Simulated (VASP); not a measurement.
A run of VASP 6.6.1:

File INCAR:

```
SYSTEM = K2CS3
PREC = Accurate
ENCUT = 600
EDIFF = 1E-6
ISMEAR = 0
SIGMA = 0.1
LREAL = .False.
LASPH = .True.
NELM = 120
ALGO = Normal
ISIF = 2
LWAVE = .False.
LCHARG = .False.
GGA = PE
NBANDS = 29
GGA_COMPAT = .False.
```

File KPOINTS:

```
Automatic mesh
0
Gamma
  4 4 2
  0 0 0
```

Contents of POSCAR:

```
K2CS3
1.0
    5.3561234500      0.0000000000      0.0000000000
    0.0000000000      5.3561234500      0.0000000000
    0.0000000000      0.0000000000     10.7122468900
K C S
2 1 3
Direct
    0.0000000000      0.0000000000      0.0000000000
    0.0000000000      0.0000000000      0.5000000000
    0.5000000000      0.0000000000      0.5000000000
    0.0000000000      0.5000000000      0.5000000000
    0.0000000000      0.0000000000      0.2500000000
    0.0000000000      0.0000000000      0.7500000000
```

Potentials or basis: VASP PAW PBE potentials, release 64 (K_sv, C, S).

The run is started by

```console
$ cat potpaw_PBE.64/K_sv/POTCAR potpaw_PBE.64/C/POTCAR potpaw_PBE.64/S/POTCAR > POTCAR
$ mpirun -np 1 vasp_std > vasp.out
```

Hardware: 1 thread of Intel Xeon 8481C, with other jobs on the host.

Question: How long does it take, and how much memory?

Answer: Wall time 4.9 min on 1 thread of Intel Xeon 8481C, on a shared host, peak memory 0.56 GiB. Counts: scf iterations 20, k points 18.
